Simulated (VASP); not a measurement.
Wanted: the native input for a VASP 6.6.1 run.

```
Task                   : single point
Functional             : PBE
Potentials or basis    : VASP PAW PBE potentials, release 64 (Mo_sv)
Cutoff                 : 500 eV
k mesh                 : 8 × 8 × 8
Occupations            : gaussian, width 0.1 eV
Spin                   : no spin polarisation
Dipole correction      : no
Further INCAR settings : ALGO = Normal; EDIFF = 1e-06; NBANDS = 13
```

The structure of Mo lies in POSCAR:

```
Mo
1.0
   -1.5816435599      1.5816435599      1.5816435599
    1.5816435599     -1.5816435599      1.5816435599
    1.5816435599      1.5816435599     -1.5816435599
Mo
1
Direct
    0.0000000000      0.0000000000      0.0000000000
```

The input as run:

INCAR

```
PREC     = Accurate       # precision mode
ENCUT    = 500            # plane-wave cutoff, eV
EDIFF    = 1E-6           # SCF threshold, eV
ISMEAR   = 0              # smearing method
SIGMA    = 0.1            # smearing width, eV
LREAL    = F              # projectors in reciprocal space
LASPH    = T              # aspherical terms in the spheres
NELM     = 120            # most SCF steps
ALGO     = Normal         # electronic algorithm
ISIF     = 2              # what is computed and relaxed
LWAVE    = F              # write WAVECAR
LCHARG   = F              # write CHGCAR
GGA      = PE             # functional
NBANDS   = 13             # bands
GGA_COMPAT= F
```

KPOINTS

```
regular mesh
0
Gamma
  8 8 8
```

Potentials or basis: VASP PAW PBE potentials, release 64 (Mo_sv).

Run with:

```sh
$ cat potpaw_PBE.64/Mo_sv/POTCAR > POTCAR
$ mpirun -np 1 vasp_std > vasp.out
```

Results of the run:

The pressure is 0.5 GPa. The band gap on the k mesh is zero (bands 7 and 8 overlap by 5.25 eV).

It took 4.4 s on 1 thread of Intel Xeon 8481C (shared host), peak memory 0.12 GiB.
